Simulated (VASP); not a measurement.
# GaRh3C (Pm-3m) in VASP: electric field gradients with PBEsol

Aim: the electric field gradients of GaRh3C with PBEsol.

Program: VASP 6.6.1. These are calculated values, not measurements. Logs are shortened: lines on timing, memory, paths and dates and some standing lists are left out, and cuts for length are marked.

### 1 The cell of the first run

The structure is cubic, space group Pm-3m (No. 221). The conventional cell has a = 3.995 Å, b = 3.995 Å, c = 3.995 Å, α = 90.00°, β = 90.00°, γ = 90.00°. Ga (site symmetry m-3m) has 12 Rh at 2.82 Å and 8 C at 3.46 Å within 3.7 Å. Rh (site symmetry 4/mmm) has 2 C at 2.00 Å within 2.6 Å. C (site symmetry m-3m) has 6 Rh at 2.00 Å within 2.6 Å.

### 2 Electric field gradients, PBEsol

File INCAR:

```
PREC = Accurate ; ENCUT = 520
EDIFF = 1E-8 ; ISMEAR = -1
SIGMA = 0.15 ; LREAL = F
LASPH = T ; NELM = 120
ALGO = Normal ; ISIF = 2
LWAVE = F ; LCHARG = F
GGA = PS ; LEFG = T
NBANDS = 39 ; GGA_COMPAT = F
```

File KPOINTS:

```
Automatic mesh
0
Gamma
  10 10 10
```

File POSCAR:

```
GaRh3C
1.0
    3.9947695408      0.0000000000      0.0000000000
    0.0000000000      3.9947695408      0.0000000000
    0.0000000000      0.0000000000      3.9947695408
Ga Rh C
1 3 1
Direct
    0.0000000000      0.0000000000      0.0000000000
    0.0000000000      0.5000000000      0.5000000000
    0.5000000000      0.0000000000      0.5000000000
    0.5000000000      0.5000000000      0.0000000000
    0.5000000000      0.5000000000      0.5000000000
```

Potentials or basis: VASP PAW PBE potentials, release 64 (Ga_d, Rh_pv, C).

Started as:

```console
cat potpaw_PBE.64/Ga_d/POTCAR potpaw_PBE.64/Rh_pv/POTCAR potpaw_PBE.64/C/POTCAR > POTCAR
mpirun -np 1 vasp_std > vasp.out
```

OUTCAR:

```text
PREC = Accurate
   ENCUT = 520
   EDIFF = 1E-8
   ISMEAR = -1
   LREAL = F
   LASPH = T
   NELM = 120
   ISIF = 2
   GGA = PS

 ion  position               nearest neighbor table
   1  0.000  0.000  0.000-   2 2.82   3 2.82   4 2.82   2 2.82   3 2.82   2 2.82   4 2.82   2 2.82
                             3 2.82   4 2.82   3 2.82   4 2.82
   2  0.000  0.500  0.500-   5 2.00   5 2.00   4 2.82   1 2.82   1 2.82   4 2.82   1 2.82   3 2.82
                             1 2.82   3 2.82   4 2.82   3 2.82   4 2.82   3 2.82
   3  0.500  0.000  0.500-   5 2.00   5 2.00   4 2.82   1 2.82   1 2.82   4 2.82   2 2.82   4 2.82
                             2 2.82   4 2.82   1 2.82   2 2.82   1 2.82   2 2.82
   4  0.500  0.500  0.000-   5 2.00   5 2.00   3 2.82   1 2.82   2 2.82   3 2.82   2 2.82   1 2.82
                             3 2.82   3 2.82   1 2.82   2 2.82   2 2.82   1 2.82
   5  0.500  0.500  0.500-   2 2.00   3 2.00   4 2.00   4 2.00   3 2.00   2 2.00

  LATTYP: Found a simple cubic cell.
 ALAT       =     3.9947695408

  Lattice vectors:

 A1 = (   3.9947695408,   0.0000000000,   0.0000000000)
 A2 = (   0.0000000000,   3.9947695408,   0.0000000000)
 A3 = (   0.0000000000,   0.0000000000,   3.9947695408)

Analysis of symmetry for initial positions (statically):
=====================================================================
 Subroutine PRICEL returns:
 Original cell was already a primitive cell.

 Routine SETGRP: Setting up the symmetry group for a
 simple cubic supercell.

 Subroutine GETGRP returns: Found 48 space group operations
 (whereof 48 operations were pure point group operations)
 out of a pool of 48 trial point group operations.

The static configuration has the point symmetry O_h .

Analysis of symmetry for dynamics (positions and initial velocities):
=====================================================================
 Subroutine PRICEL returns:
 Original cell was already a primitive cell.

 Routine SETGRP: Setting up the symmetry group for a
 simple cubic supercell.

 Subroutine GETGRP returns: Found 48 space group operations
 (whereof 48 operations were pure point group operations)
 out of a pool of 48 trial point group operations.

The dynamic configuration has the point symmetry O_h .

 Subroutine INISYM returns: Found 48 space group operations
 (whereof 48 operations are pure point group operations),
 and found     1 'primitive' translations

----------------------------------------------------------------------------------------

                                     Primitive cell

  volume of cell :      63.7493

  direct lattice vectors                    reciprocal lattice vectors
     3.994769541  0.000000000  0.000000000     0.250327332  0.000000000  0.000000000
     0.000000000  3.994769541  0.000000000     0.000000000  0.250327332  0.000000000
     0.000000000  0.000000000  3.994769541     0.000000000  0.000000000  0.250327332

  length of vectors
     3.994769541  3.994769541  3.994769541     0.250327332  0.250327332  0.250327332

  position of ions in fractional coordinates (direct lattice)
     0.000000000  0.000000000  0.000000000
     0.000000000  0.500000000  0.500000000
     0.500000000  0.000000000  0.500000000
     0.500000000  0.500000000  0.000000000
     0.500000000  0.500000000  0.500000000

  ion indices of the primitive-cell ions
   primitive index   ion index
                 1           1
                 2           2
                 3           3
                 4           4
                 5           5

----------------------------------------------------------------------------------------

 KPOINTS: Automatic mesh

Automatic generation of k-mesh.
 Grid dimensions read from file:
 generate k-points for:   10   10   10

 Generating k-lattice:

  Cartesian coordinates                     Fractional coordinates (reciprocal lattice)
     0.025032733  0.000000000  0.000000000     0.100000000  0.000000000  0.000000000
     0.000000000  0.025032733  0.000000000     0.000000000  0.100000000  0.000000000
[... 54 lines left out ...]
   LSORBIT =      F    spin-orbit coupling
   LASPH  =      T    aspherical Exc in radial PAW
   ENCUT  =  520.0 eV  38.22 Ry    6.18 a.u.   7.43  7.43  7.43*2*pi/ulx,y,z
   NELM   =    120;   NELMIN=  2; NELMDL= -5     # of ELM steps
   EDIFF  = 0.1E-07   stopping-criterion for ELM
   LREAL  =      F    real-space projection
   EDIFFG = 0.1E-06   stopping-criterion for IOM
   NSW    =      0    number of steps for IOM
   IBRION =     -1    ionic relax: 0-MD 1-quasi-New 2-CG
   NFREE  =      0    steps in history (QN), initial steepest desc. (CG)
   ISIF   =      2    stress and relaxation
   ISYM   =      2    0-nonsym 1-usesym 2-fastsym
   POTIM  = 0.5000    time-step for ionic-motion
   TEBEG  =    0.0;   TEEND  =   0.0 temperature during run
   PSTRESS=    0.0 pullay stress
   NELECT =      62.0000    total number of electrons
   NUPDOWN=      -1.0000    fix difference up-down
   EMIN   =  10.00;   EMAX   =-10.00  energy-range for DOS
   EFERMI =   0.00;   METHOD = LEGACY
   ISMEAR =    -1;   SIGMA  =   0.15  broadening in eV -4-tet -1-fermi 0-gaus
   EFERMI_NEDOS =   21; number of points for ismear=-14 and -15
   IALGO  =     38    algorithm
   IMIX   =      4    mixing-type and parameters
     AMIX     =   0.40;   BMIX     =  1.00
     AMIX_MAG =   1.60;   BMIX_MAG =  1.00
  volume/ion in A,a.u.               =      12.75        86.04
  Fermi-wavevector in a.u.,A,eV,Ry     =   1.621986  3.065108 35.794715  2.630837
  Thomas-Fermi vector in A             =   2.715672
   LORBIT       =      0    0 simple, 1 ext, 2 COOP (PROOUT), +10 PAW based schemes
   GGA     = PS    functional components
   LHFCALC =     F    Hartree Fock is set to
   AEXX    =    0.0000 exact exchange contribution
   IVDW    =     0    specifies the selected vdW correction
   LEPSILON=     F    determine dielectric tensor
   LRPA    =     F    only Hartree local field effects (RPA)
 non-spin polarized calculation
  energy-cutoff  :      520.00
  volume of cell :       63.75
 maximum number of plane-waves:      1743
 NGX is ok and might be reduce to    30

 number of electron      61.9999965 magnetization

 Free energy of the ion-electron system (eV)
  ---------------------------------------------------
  ext. energy  EPLUGINS =         0.00000000
  ---------------------------------------------------
  free energy    TOTEN  =       -38.19882803 eV

  energy without entropy =      -38.04272252  energy(sigma->0) =      -38.12077528

 E-fermi :  10.5320     XC(G=0): -13.4576

 val. band max:       10.5297019231   @ k =   0.1000   0.0000   0.0000
 cond. band min:      10.5643388363   @ k =   0.0000   0.0000   0.0000
 fundamental gap:      0.0346369132
 Fermi energy:        10.5320246729

 k-point     1 :       0.0000    0.0000    0.0000
  band No.  band energies     occupation
      1     -36.7783      2.00000
      2     -36.7783      2.00000
      3     -36.7783      2.00000
      4     -36.0170      2.00000
      5     -36.0170      2.00000
      6     -36.0170      2.00000
[... 997 lines left out ...]
     38      18.4934      0.00000
     39      18.6541      0.00000

 [... further k-points ...]

------------------------ aborting loop because EDIFF is reached ----------------------------------------

  FORCE on cell =-STRESS in cart. coord.  units (eV):
  Direction    XX          YY          ZZ          XY          YZ          ZX
  --------------------------------------------------------------------------------------
  -------------------------------------------------------------------------------------
  Total        0.0568622      0.0568622      0.0568622     -0.0000000      0.0000000      0.0000000
  in kB        1.4290887      1.4290887      1.4290887     -0.0000000      0.0000000      0.0000000
  external PRESSURE =       1.4290887 kB  Pullay stress =       0.0000000 kB

 VOLUME and BASIS-vectors are now :
 -----------------------------------------------------------------------------
  energy-cutoff  :      520.00
  volume of cell :       63.75
      direct lattice vectors                 reciprocal lattice vectors
     3.994769541  0.000000000  0.000000000     0.250327332  0.000000000  0.000000000
     0.000000000  3.994769541  0.000000000     0.000000000  0.250327332  0.000000000
     0.000000000  0.000000000  3.994769541     0.000000000  0.000000000  0.250327332

 POSITION                                       TOTAL-FORCE (eV/Angst)
 -----------------------------------------------------------------------------------
      0.00000      0.00000      0.00000         0.000000      0.000000      0.000000
      0.00000      1.99738      1.99738         0.000000      0.000000      0.000000
      1.99738      0.00000      1.99738         0.000000      0.000000      0.000000
      1.99738      1.99738      0.00000         0.000000      0.000000      0.000000
      1.99738      1.99738      1.99738         0.000000      0.000000      0.000000
 -----------------------------------------------------------------------------------
    total drift:                                0.000000      0.000000     -0.000000

  FREE ENERGIE OF THE ION-ELECTRON SYSTEM (eV)
  ---------------------------------------------------
  free  energy   TOTEN  =       -38.1988280350 eV

  energy  without entropy=      -38.0427225240  energy(sigma->0) =      -38.12077528

 Electric field gradients (V/A^2)
---------------------------------------------------------------------
 ion       V_xx      V_yy      V_zz      V_xy      V_xz      V_yz
---------------------------------------------------------------------
   1       0.000    -0.000     0.000    -0.000    -0.000     0.000
   2     -75.871    37.936    37.936    -0.000    -0.000    -0.000
   3      37.936   -75.871    37.936    -0.000     0.000    -0.000
   4      37.936    37.936   -75.871    -0.000     0.000     0.000
   5      -0.000    -0.000     0.000     0.000     0.000     0.000
---------------------------------------------------------------------

 Electric field gradients after diagonalization (V/A^2)
 (convention: |V_zz| > |V_xx| > |V_yy|)
----------------------------------------------------------------------
 ion       V_xx      V_yy      V_zz     asymmetry (V_yy - V_xx)/ V_zz
----------------------------------------------------------------------
   1      -0.000     0.000     0.000       0.320
   2      37.936    37.936   -75.871       0.000
   3      37.936    37.936   -75.871       0.000
   4      37.936    37.936   -75.871       0.000
   5      -0.000     0.000    -0.000      -1.674
----------------------------------------------------------------------

           NMR quadrupolar parameters

 Cq : quadrupolar parameter    Cq=e*Q*V_zz/h
 eta: asymmetry parameters     (V_yy - V_xx)/ V_zz
 Q  : nuclear electric quadrupole moment in mb (millibarn)
----------------------------------------------------------------------
 ion       Cq(MHz)       eta       Q (mb)
----------------------------------------------------------------------
   1       0.000       0.320       1.000
   2      -0.183       0.000       1.000
   3      -0.183       0.000       1.000
   4      -0.183       0.000       1.000
   5      -0.000      -1.674       1.000
----------------------------------------------------------------------
```

It took 2.6 min on 1 thread of Intel Xeon (Emerald Rapids), shared host; peak memory 0.25 GiB.

Results:

```
Free energy                             : -38.1988 eV
Pressure                                : 0.1 GPa
Band gap on the k mesh                  : zero (bands 31 and 32 overlap by 0.18 eV)
Largest electric field gradient by atom : Ga -0.0; Rh -75.9; C -0.0 V/Å²
```

Levels at points of the mesh, in eV from the Fermi level:
```csv
k point,band 28,band 29,band 30,band 31,band 32,band 33,band 34,band 35
"(0.00, 0.00, 0.00)",-1.88,-1.88,-0.06,-0.06,-0.06,0.03,1.77,1.77
"(0.50, 0.00, 0.00)",-2.02,-2.02,-1.21,-0.06,0.58,0.58,2.07,4.30
"(0.50, 0.50, 0.00)",-1.82,-1.80,-1.23,-0.80,0.69,0.69,1.86,4.81
"(0.50, 0.50, 0.50)",-2.15,-1.30,-1.30,-0.21,-0.21,-0.21,1.23,3.08
```

Electric field gradients, principal values (V/Å²):
```csv
atom,least,middle,greatest (by size)
1 Ga,0.000,0.000,0.000
2 Rh,37.936,37.936,-75.871
3 Rh,37.936,37.936,-75.871
4 Rh,37.936,37.936,-75.871
5 C,0.000,0.000,0.000
```

Caveat: without QUAD_EFG the Cq values of the log hold for a quadrupole moment of 1 mb, not for the nuclei; the PAW data sets were made with another functional, which shifts forces and pressure a little.

The gap in the log of VASP goes by the Fermi energy; the results here count the filled bands.